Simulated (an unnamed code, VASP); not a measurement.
## One calculation of BeTe2, two programs

```xyz
12
Lattice="-2.3021 -4.9920 3.4028 -2.3121 4.9944 3.4000 -4.6072 0.0063 -6.7983" Properties=species:S:1:pos:R:3 pbc="T T T"
Be   -4.6093    0.0027   -1.6983
Be   -4.6130    0.0009    5.1027
Be   -4.6085    0.0079   -5.0979
Be   -4.6119    0.0058    1.7028
Te   -5.5135    3.8525   -0.0002
Te   -3.2052   -1.1449    3.4010
Te   -6.0195   -1.1400    0.0027
Te   -1.4088   -1.1456    0.0006
Te   -7.8128    1.1541    0.0042
Te   -3.2018    1.1491    0.0017
Te   -6.0164    1.1531   -3.3963
Te   -3.7074   -3.8433    0.0045
```

Change from the starting cell: cell x2, atoms moved at random (sigma 0.1 Å) and cell strained at random (1.5 %), then relaxed without symmetry.

Alike in both runs: functional PBE; k mesh 4 × 4 × 4; occupations gaussian, width 0.2 eV; no spin polarisation.

The unnamed code relaxed the structure, and its values are those at the end. VASP's run is a single point on that final structure, the one shown.

|  | VASP | unnamed code |
| --- | --- | --- |
| version | VASP 6.6.1 | unnamed code |
| potentials or method | VASP PAW PBE potentials, release 64 (Be, Te) | scalar-relativistic, plane waves, PAW |
| plane-wave cutoff (eV) | 520 | 420 |
| valence electrons in the cell | 56 | 136 |

The unnamed code gave:

| Item | Value |
| --- | --- |
| gap on the k mesh at the Fermi level (eV) | 0.24 |
| least direct gap on the mesh (eV) | 0.63 |
| pressure (GPa) | -0.1 |
| rms of the force components (eV/Å) | 0.006 |

**Question.** Which values does VASP return?

**Answer.** gap on the k mesh at the Fermi level (eV): 0.22; least direct gap on the mesh (eV): 0.62; pressure (GPa): 0.0; rms of the force components (eV/Å): 0.009.

VASP's potentials hold 56 valence electrons a cell and the unnamed code's 136, so a difference there can come from the potentials and not from the codes.

Neither program's run includes spin-orbit coupling.

Time and hardware:

- unnamed code: 188 s of wall time on 1 thread of an AMD EPYC 9R45 (Zen 5), started by `dft run input.yaml --threads 1 --pin off --max-ram 2560MiB --backend cpu --events-out ev --progress --plain --runs-dir out`.

Each time is that of a single run on a host shared with other jobs, which can slow it. The unnamed code's time covers its whole relaxation, of 5 steps. The unnamed code was a development build. These times show the scale of the cost.
